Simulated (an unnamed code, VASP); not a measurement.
## W3O in VASP and in the unnamed code

```
W O
1.0
     4.88450    0.00000    0.00000
     0.00000    4.88450    0.00000
     0.00000    0.00000    4.88450
W O
6 2
Cartesian
  2.4423 3.7384 0.0000
  0.0000 2.5173 3.6634
  1.2211 0.0750 2.4423
  2.4423 1.2961 0.0000
  0.0000 2.5173 1.2211
  3.6634 0.0750 2.4423
  2.4423 2.4423 2.4423
  0.0000 0.0000 0.0000
```

Change from the starting cell: all W atoms moved +0.075 Å, as atom 1 along Cartesian [0 1 0].

Alike in both runs: task single point; functional PBE; k mesh 8 × 8 × 8; occupations gaussian, width 0.15 eV; no spin polarisation.

```csv
,VASP,unnamed code
version,VASP 6.6.1,unnamed code
potentials or method,"VASP PAW PBE potentials, release 64 (W_sv, O)","scalar-relativistic, plane waves, PAW"
plane-wave cutoff (eV),520,420
valence electrons in the cell,96,96
```

```csv
,VASP,unnamed code,unnamed code less VASP
gap on the k mesh at the Fermi level (eV),none,none,-
pressure (GPa),0.8,0.0,-0.78
"traceless stress, the component that is largest in VASP (GPa)",-0.05,-0.05,-0.003
rms of the force components (eV/Å),0.104,0.106,+0.0028
```

Atom by atom the forces differ by 0.003 eV/Å (rms over components). A gap of «none» marks a metal or a gap that the smearing closes. The functional is the same, so the differences come from potentials, cutoffs and numerics.

Spin-orbit coupling is off throughout.

How long it took:

|  | VASP | unnamed code |
| --- | --- | --- |
| wall time | not given | 57 s |
| run on | 1 core | 2 threads |
| processor | AMD EPYC 9R45 (Zen 5) | AMD EPYC (Zen 3) |
| launch command | `mpirun -np 1 vasp_std > vasp.out` | `dft run input.yaml --threads 2 --pin off --max-ram 5120MiB --backend cpu --events-out ev --progress --plain --runs-dir out` |

Each time is that of a single run on a host shared with other jobs, which can slow it. A run may also have computed things that aren't shown. The unnamed code was a development build.
